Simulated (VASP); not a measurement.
Write the native input for VASP 6.6.1 that does the following.

| Quantity | Value |
| --- | --- |
| Task | single point |
| Functional | PBE |
| Potentials or basis | VASP PAW PBE potentials, release 64 (Li_sv, Nb_sv, O) |
| Cutoff | 520 eV |
| k mesh | 6 × 6 × 6 |
| Occupations | gaussian, width 0.05 eV |
| Spin | no spin polarisation |
| Dipole correction | no |
| Further INCAR settings | ALGO = Normal; EDIFF = 1e-06; NBANDS = 45 |

The structure of LiNbO3 lies in POSCAR:

```
LiNbO3
1.0
    2.4993737575      1.4430141117      4.8752784513
   -2.4993737575      1.4430141117      4.8752784513
    0.0000000000     -2.8860282234      4.8752784514
Li Nb O
2 2 6
Direct
    0.2815913687      0.2815913687      0.2815913687
    0.7815913687      0.7815913687      0.7815913687
    0.0004900497      0.0004900497      0.0004900497
    0.5004900497      0.5004900497      0.5004900497
    0.1104619503      0.3580262714      0.7211003599
    0.7211003599      0.1104619503      0.3580262714
    0.3580262714      0.7211003599      0.1104619503
    0.2211003599      0.8580262714      0.6104619503
    0.8580262714      0.6104619503      0.2211003599
    0.6104619503      0.2211003599      0.8580262714
```

These files were run (other wordings do the same):

INCAR

```
SYSTEM = LiNbO3
PREC     = Accurate       ! precision mode
ENCUT    = 520            ! plane-wave cutoff, eV
EDIFF    = 1E-6           ! SCF threshold, eV
ISMEAR   = 0              ! smearing method
SIGMA    = 0.05           ! smearing width, eV
LREAL    = .False.        ! projectors in reciprocal space
LASPH    = .True.         ! aspherical terms in the spheres
NELM     = 60             ! most SCF steps
ALGO     = Normal         ! electronic algorithm
ISIF     = 2              ! what is computed and relaxed
LWAVE    = .False.        ! write WAVECAR
LCHARG   = .False.        ! write CHGCAR
GGA      = PE             ! functional
NBANDS   = 45             ! bands
```

KPOINTS

```
Automatic mesh
0
Gamma
  6 6 6
  0 0 0
```

Potentials or basis: VASP PAW PBE potentials, release 64 (Li_sv, Nb_sv, O).

Run with:

```sh
$ cat potpaw_PBE.64/Li_sv/POTCAR potpaw_PBE.64/Nb_sv/POTCAR potpaw_PBE.64/O/POTCAR > POTCAR
$ mpirun -np 1 vasp_std > vasp.out
```

It gave:

```yaml
Largest_force: 0.727 eV/Å
Band_gap_on_the_k_mesh: 3.65 eV (least direct gap 3.65 eV)
```

Run time: 120 s on 1 thread of Intel(R) Xeon(R) 6975P-C (Granite Rapids) (shared host), peak memory 0.31 GiB.
